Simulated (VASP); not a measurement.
A run of VASP 6.6.1:

Contents of INCAR:

```
SYSTEM = Ta
ALGO     = Normal         ! electronic algorithm
EDIFF    = 1E-8           ! SCF threshold, eV
ENCUT    = 400            ! plane-wave cutoff, eV
GGA      = PE             ! functional
GGA_COMPAT= .FALSE.      
ISIF     = 2              ! what is computed and relaxed
ISMEAR   = -1             ! smearing method
LASPH    = .TRUE.         ! aspherical terms in the spheres
LCHARG   = .FALSE.        ! write CHGCAR
LEFG     = .TRUE.       
LREAL    = .FALSE.        ! projectors in reciprocal space
LWAVE    = .FALSE.        ! write WAVECAR
NBANDS   = 12             ! bands
NELM     = 120            ! most SCF steps
PREC     = Accurate       ! precision mode
SIGMA    = 0.05           ! smearing width, eV
```

Contents of KPOINTS:

```
k-points
0
G
  14 14 14
  0 0 0
```

POSCAR

```
Ta
1.0
    0.0000000000      2.1113233631      2.1113233631
    2.1113233631      0.0000000000      2.1113233631
    2.1113233631      2.1113233631      0.0000000000
Ta
1
Direct
    0.0000000000      0.0000000000      0.0000000000
```

Potentials or basis: VASP PAW PBE potentials, release 64 (Ta_pv).

Command:

```bash
$ cat potpaw_PBE.64/Ta_pv/POTCAR > POTCAR
$ mpirun -np 1 vasp_std > vasp.out
```

Hardware: 1 thread of Intel Xeon 8259CL, on a shared host.

Q: Estimate the wall time of this run.

A: Run time: 23 s on 1 thread of Intel Xeon 8259CL, on a shared host, peak memory 0.13 GiB. Counts: scf iterations 13, k points 104.
